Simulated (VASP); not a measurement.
A run of VASP 6.6.1 is set up as follows.

The input POSCAR:

```
Fe2O3
1.0
    3.0070330000      0.0170870000     -0.0413690000
   -1.4887180000      2.6505730000     -0.0395360000
   -0.1056010000     -0.1775050000      7.9141690000
O Fe
3 2
Direct
    0.3313410000      0.6538070000      0.6692030000
    0.6671140000      0.3315580000      0.3345640000
    0.9869380000      0.0025670000      0.0076440000
    0.3242940000      0.6468570000      0.1717600000
    0.6435620000      0.3324900000      0.8372990000
```

Contents of INCAR.step1:

```
SYSTEM = Fe2O3
PREC = Accurate
ENCUT = 580
ISMEAR = -1
SIGMA = 0.083
LREAL = .False.
LASPH = .True.
NELM = 200
ISPIN = 2
MAGMOM = 0 0 0 4 -4
LMAXMIX = 4
LDAU = .True.
LDAUTYPE = 2
LDAUL = -1 2
LDAUU = 0 5.32
LDAUJ = 0 0
NBANDS = 29
GGA = PE
ALGO = Normal
EDIFF = 1E-5
LWAVE = .True.
LCHARG = .False.
GGA_COMPAT = .False.
```

INCAR.step2

```
SYSTEM = Fe2O3
PREC = Accurate
ENCUT = 580
EDIFF = 1E-6
ISMEAR = -1
SIGMA = 0.083
LREAL = .False.
LASPH = .True.
NELM = 200
ALGO = Normal
ISIF = 2
LWAVE = .False.
LCHARG = .False.
ISPIN = 2
MAGMOM = 0 0 0 4 -4
LORBIT = 11
LMAXMIX = 4
LDAU = .True.
LDAUTYPE = 2
LDAUL = -1 2
LDAUU = 0 5.32
LDAUJ = 0 0
LDAUPRINT = 1
METAGGA = R2SCAN
LMIXTAU = .True.
NBANDS = 29
ISTART = 1
GGA_COMPAT = .False.
```

The input KPOINTS:

```
Automatic mesh
0
Gamma
  7 7 3
  0 0 0.5
```

Potentials or basis: VASP PAW PBE potentials, release 64 (O, Fe).

The run is started by

```console
$ cat potpaw_PBE.64/O/POTCAR potpaw_PBE.64/Fe/POTCAR > POTCAR
$ cp INCAR.step1 INCAR
$ mpirun -np 1 vasp_std > vasp.out
$ cp INCAR.step2 INCAR
$ mpirun -np 1 vasp_std > vasp.out
```

Q: Estimate the site moments.

A: O -0.61, +0.58, +0.00; Fe +4.19, -4.16 μB.

Q: Estimate the band gap on the k mesh.

A: 1.94 eV.

Q: Predict the largest force.

A: 5.240 eV/Å.

Q: Predict the pressure.

A: -20.7 GPa.

Eigenvalues of the final occupation matrices:
```csv
site,spin,trace,eigenvalues
site 4 d,1,4.98,0.98 0.98 0.98 1.02 1.03
site 4 d,2,0.81,0.05 0.05 0.05 0.32 0.34
site 5 d,1,0.82,0.04 0.05 0.05 0.32 0.36
site 5 d,2,4.96,0.97 0.98 0.98 1.01 1.02
```

Caveat: the PAW data sets were made with another functional, which shifts forces and pressure a little. The state reached can hang on the start; a lower one may exist.

Cost: the r2SCAN+U single point behind this (5 atoms in its input) took 8.3 min of wall time on one MPI rank of Intel Xeon 6975P-C (Granite Rapids). The host was shared, so the time is rough.
